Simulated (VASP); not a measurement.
# CaZrN2 (R-3m) in VASP: vibrations by perturbation theory with LDA

Aim: the vibrations by perturbation theory of CaZrN2 with LDA.

Everything below comes from runs of VASP 6.6.1. Logs are shortened: lines on timing, memory, paths and dates and some standing lists are left out, and cuts for length are marked.

## Step 1: The cell of the first run

It takes space group R-3m (No. 166, trigonal). Conventional cell: a = 3.314 Å, b = 3.314 Å, c = 16.820 Å, α = 90.00°, β = 90.00°, γ = 120.00°. Within 3.4 Å of Ca (site symmetry -3m) lie 6 N at 2.50 Å and 6 Ca at 3.31 Å and 6 Zr at 3.39 Å. Zr (site symmetry -3m) has 6 N at 2.26 Å within 3.0 Å. N (site symmetry 3m) has 3 Zr at 2.26 Å and 3 Ca at 2.50 Å and 3 N at 3.07 Å within 3.1 Å.

## Step 2: Vibrations by perturbation theory, LDA

The input, INCAR:

```
PREC     = Accurate       # precision mode
ENCUT    = 520            # plane-wave cutoff, eV
EDIFF    = 1E-8           # SCF threshold, eV
ISMEAR   = 0              # smearing method
SIGMA    = 0.01           # smearing width, eV
LREAL    = F              # projectors in reciprocal space
LASPH    = T              # aspherical terms in the spheres
NELM     = 100            # most SCF steps
ALGO     = Normal         # electronic algorithm
ISIF     = 2              # what is computed and relaxed
LWAVE    = F              # write WAVECAR
LCHARG   = T              # write CHGCAR
NBANDS   = 24             # bands
IBRION   = 8              # ionic algorithm
NSW      = 1              # ionic steps
```

The input, KPOINTS:

```
Automatic mesh
0
Gamma
  6 6 6
```

The input, POSCAR:

```
CaZrN2
1.0
    1.6570900000      0.9567220000      5.6066930000
   -1.6570900000      0.9567220000      5.6066930000
    0.0000000000     -1.9134430000      5.6066930000
Ca Zr N
1 1 2
Direct
    0.0000000000      0.0000000000      0.0000000000
    0.5000000000      0.5000000000      0.5000000000
    0.2381220000      0.2381220000      0.2381220000
    0.7618780000      0.7618780000      0.7618780000
```

Potentials or basis: VASP PAW LDA potentials, release 64 (Ca_sv, Zr_sv, N).

The run is started by

```console
cat potpaw_LDA.64/Ca_sv/POTCAR potpaw_LDA.64/Zr_sv/POTCAR potpaw_LDA.64/N/POTCAR > POTCAR
mpirun -np 1 vasp_std > vasp.out
```

OUTCAR:

```text
PREC = Accurate
   ENCUT = 520
   EDIFF = 1E-8
   ISMEAR = 0
   LREAL = F
   LASPH = T
   NELM = 100
   ISIF = 2
   IBRION = 8
   NSW = 1

 ion  position               nearest neighbor table
   1  0.000  0.000  0.000-   2 3.39   2 3.39   2 3.39   2 3.39   2 3.39   2 3.39
   2  0.500  0.500  0.500-   3 2.26   3 2.26   4 2.26   4 2.26   3 2.26   4 2.26   1 3.39   1 3.39
                             1 3.39   1 3.39   1 3.39   1 3.39
   3  0.238  0.238  0.238-   2 2.26   2 2.26   2 2.26
   4  0.762  0.762  0.762-   2 2.26   2 2.26   2 2.26

  LATTYP: Found a trigonal (rhomboedric) cell.
 ALAT       =     5.9242105508
 COS(alpha) =     0.8435190661

  Lattice vectors:

 A1 = (   1.6570900000,   0.9567220000,   5.6066930000)
 A2 = (  -1.6570900000,   0.9567220000,   5.6066930000)
 A3 = (   0.0000000000,  -1.9134430000,   5.6066930000)

Analysis of symmetry for initial positions (statically):
=====================================================================
 Subroutine PRICEL returns:
 Original cell was already a primitive cell.

 Routine SETGRP: Setting up the symmetry group for a
 trigonal (rhombohedral) supercell.

 Subroutine GETGRP returns: Found 12 space group operations
 (whereof 12 operations were pure point group operations)
 out of a pool of 12 trial point group operations.

The static configuration has the point symmetry D_3d.

Analysis of symmetry for dynamics (positions and initial velocities):
=====================================================================
 Subroutine PRICEL returns:
 Original cell was already a primitive cell.

 Routine SETGRP: Setting up the symmetry group for a
 trigonal (rhombohedral) supercell.

 Subroutine GETGRP returns: Found 12 space group operations
 (whereof 12 operations were pure point group operations)
 out of a pool of 12 trial point group operations.

The dynamic configuration has the point symmetry D_3d.

 Subroutine INISYM returns: Found 12 space group operations
 (whereof 12 operations are pure point group operations),
 and found     1 'primitive' translations

----------------------------------------------------------------------------------------

                                     Primitive cell

  volume of cell :      53.3322

  direct lattice vectors                    reciprocal lattice vectors
     1.657090000  0.956722000  5.606693000     0.301733762  0.174206013  0.059452743
    -1.657090000  0.956722000  5.606693000    -0.301733762  0.174206013  0.059452743
     0.000000000 -1.913443000  5.606693000     0.000000000 -0.348412025  0.059452774

  length of vectors
     5.924210551  5.924210551  5.924210539     0.353448195  0.353448195  0.353448117

  position of ions in fractional coordinates (direct lattice)
     0.000000000  0.000000000  0.000000000
     0.500000000  0.500000000  0.500000000
     0.238122000  0.238122000  0.238122000
     0.761878000  0.761878000  0.761878000

  ion indices of the primitive-cell ions
   primitive index   ion index
                 1           1
                 2           2
                 3           3
                 4           4

[... 122 lines left out ...]
 E-fermi :   6.3899     XC(G=0): -11.7409

 val. band max:        6.3270720103   @ k =   0.0000   0.0000   0.0000
 cond. band min:       6.6873924573   @ k =   0.5000   0.5000   0.0000
 fundamental gap:      0.3603204470
 Fermi energy:         6.3898726145

 k-point     1 :       0.0000    0.0000    0.0000
  band No.  band energies     occupation
      1     -41.4921      2.00000
      2     -32.0496      2.00000
      3     -19.8821      2.00000
      4     -19.3947      2.00000
      5     -19.3946      2.00000
      6     -13.5210      2.00000
[... 637 lines left out ...]
     23      13.7334      0.00000
     24      13.8596      0.00000

 [... further k-points ...]

------------------------ aborting loop because EDIFF is reached ----------------------------------------

  FORCE on cell =-STRESS in cart. coord.  units (eV):
  Direction    XX          YY          ZZ          XY          YZ          ZX
  --------------------------------------------------------------------------------------
  -------------------------------------------------------------------------------------
  Total       -2.6546602     -2.6546619     -2.6756917      0.0000000     -0.0000002      0.0000000
  in kB      -79.7498328    -79.7498844    -80.3816512      0.0000000     -0.0000048      0.0000000
  external PRESSURE =     -79.9604561 kB  Pullay stress =       0.0000000 kB

 VOLUME and BASIS-vectors are now :
 -----------------------------------------------------------------------------
  energy-cutoff  :      520.00
  volume of cell :       53.33
      direct lattice vectors                 reciprocal lattice vectors
     1.657090000  0.956722000  5.606693000     0.301733762  0.174206013  0.059452743
    -1.657090000  0.956722000  5.606693000    -0.301733762  0.174206013  0.059452743
     0.000000000 -1.913443000  5.606693000     0.000000000 -0.348412025  0.059452774

 POSITION                                       TOTAL-FORCE (eV/Angst)
 -----------------------------------------------------------------------------------
      0.00000      0.00000      0.00000         0.000000     -0.000000      0.000000
      0.00000      0.00000      8.41004        -0.000000      0.000000      0.000000
      0.00000      0.00000      4.00523        -0.000000     -0.000000     -0.104626
      0.00000      0.00000     12.81485        -0.000000      0.000000      0.104626
 -----------------------------------------------------------------------------------
    total drift:                                0.000000      0.000000     -0.000000

  FREE ENERGIE OF THE ION-ELECTRON SYSTEM (eV)
  ---------------------------------------------------
  free  energy   TOTEN  =       -36.6058369660 eV

  energy  without entropy=      -36.6058369660  energy(sigma->0) =      -36.60583697

[... ionic steps 2 to 9 ...]

--------------------------------------- Ionic step       10  -------------------------------------------

------------------------ aborting loop because EDIFF is reached ----------------------------------------

[... ionic steps 11 to 11 ...]

--------------------------------------- Ionic step       12  -------------------------------------------

 Free energy of the ion-electron system (eV)
  ---------------------------------------------------
  ---------------------------------------------------
  free energy    TOTEN  =        -0.24295274 eV

  energy without entropy =       -0.24295274

------------------------ aborting loop because EDIFF is reached ----------------------------------------

 INTERNAL STRAIN TENSOR  FOR ION    3  DIRECTION 3   (eV/Angst):
 -----------------------------------------------------------------------------
    -4.88849  0.00000  0.00000
     0.00000 -4.88849 -0.00000
     0.00000 -0.00000 -7.50716

 INTERNAL STRAIN TENSOR FOR ION    4 for displacements in x,y,z  (eV/Angst):
          X           Y           Z          XY          YZ          ZX
  --------------------------------------------------------------------------------
  x     0.00000     0.00000     0.00000     0.08248     0.00000     5.77523
  y     0.08248    -0.08248     0.00000     0.00000     5.42029     0.00000
  z     4.88849     4.88849     7.50716     0.00000     0.00000     0.00000

 SECOND DERIVATIVES (NOT SYMMETRIZED)
 ------------------------------------
               1X          1Y          1Z          2X          2Y          2Z          3X          3Y          3Z          4X          4Y          4Z
  1X    -3.768488    0.000000    0.000000    1.591696    0.000000    0.000000    1.088396    0.000000    0.000000    1.088396    0.000000    0.000000
  1Y     0.000000   -3.768490   -0.000001    0.000000    1.591697    0.000001    0.000000    1.088396   -0.000000    0.000000    1.088396   -0.000000
  1Z     0.000000   -0.000001  -10.904767    0.000000    0.000001   12.425720    0.000000   -0.000000   -0.760477    0.000000   -0.000000   -0.760477
  2X     1.594125   -0.000000   -0.000000   -1.780261    0.000000    0.000000    0.093068    0.000000    0.000000    0.093068    0.000000    0.000000
  2Y     0.000000    1.594126    0.000001    0.000000   -1.780262   -0.000001    0.000000    0.093068    0.000000    0.000000    0.093068    0.000000
  2Z     0.000000    0.000001   12.433993    0.000000   -0.000001  -20.882273    0.000000    0.000000    4.224140    0.000000    0.000000    4.224140
  3X     1.064191    0.000000    0.000000    0.078379   -0.000000    0.000000   -5.055707   -0.000000   -0.000000    3.913138    0.000000   -0.000000
  3Y     0.000000    1.064191   -0.000000   -0.000000    0.078379    0.000000    0.000000   -5.055711   -0.000001    0.000000    3.913141    0.000000
  3Z     0.000000   -0.000000   -0.771309    0.000000    0.000000    4.222561    0.000000   -0.000001  -10.574052    0.000000    0.000000    7.122800
  4X     1.064191    0.000000    0.000000    0.078379   -0.000000    0.000000    3.913138    0.000000   -0.000000   -5.055707   -0.000000   -0.000000
  4Y     0.000000    1.064191   -0.000000   -0.000000    0.078379    0.000000    0.000000    3.913141    0.000000    0.000000   -5.055711   -0.000001
  4Z     0.000000   -0.000000   -0.771309    0.000000    0.000000    4.222561    0.000000    0.000000    7.122800    0.000000   -0.000001  -10.574052

 Eigenvectors and eigenvalues of the dynamical matrix
 ----------------------------------------------------

   1 f  =   17.575966 THz   110.433051 2PiTHz  586.271120 cm-1    72.688322 meV
             X         Y         Z           dx          dy          dz
      0.000000  0.000000  0.000000     0.000000   -0.000000    0.000000
      0.000000  0.000000  8.410039     0.000000   -0.000000   -0.000000
      0.000000  0.000000  4.005231     0.000000   -0.000000   -0.707107
      0.000000  0.000001 12.814848    -0.000000    0.000000    0.707107
[... 71 lines left out ...]
  12 f/i=    0.034135 THz     0.214475 2PiTHz    1.138614 cm-1     0.141170 meV
             X         Y         Z           dx          dy          dz
      0.000000  0.000000  0.000000     0.000001    0.502298    0.000000
      0.000000  0.000000  8.410039     0.000002    0.752057    0.000000
      0.000000  0.000000  4.005231     0.000001    0.301751    0.000000
      0.000000  0.000001 12.814848     0.000001    0.301751    0.000000

--------------------------------------------------------------------------------------------------------

 ELASTIC MODULI CONTR FROM IONIC RELAXATION (kBar)
 Direction    XX          YY          ZZ          XY          YZ          ZX
 --------------------------------------------------------------------------------
 XX         -81.1798    -81.0887   -124.5963      0.0000     -2.9950      0.0000
 YY         -81.0887    -81.1799   -124.5964      0.0000      2.9950      0.0000
 ZZ        -124.5963   -124.5964   -191.3400      0.0000     -0.0000      0.0000
 XY           0.0000      0.0000      0.0000     -0.0456     -0.0000     -3.1912
 YZ          -2.9950      2.9950     -0.0000     -0.0000   -196.8157     -0.0000
 ZX           0.0000      0.0000      0.0000     -3.1912     -0.0000   -223.4361
 --------------------------------------------------------------------------------
```

It took 41 min on 1 thread of Intel Xeon Platinum 8488C (Sapphire Rapids), shared host; peak memory 0.68 GiB.

What came out:

```
Highest phonon frequency at Γ : 586 cm⁻¹
```

Phonon frequencies in cm⁻¹ (negative: imaginary):
```
              q point                                  frequencies
(0.000, 0.000, 0.000)  -1 -1 0 105 105 205 205 240 382 417 417 586
```

Caveat: the k points lie up to 0.37 Å⁻¹ apart; the cell stands under pressure or tension, which shifts response properties.
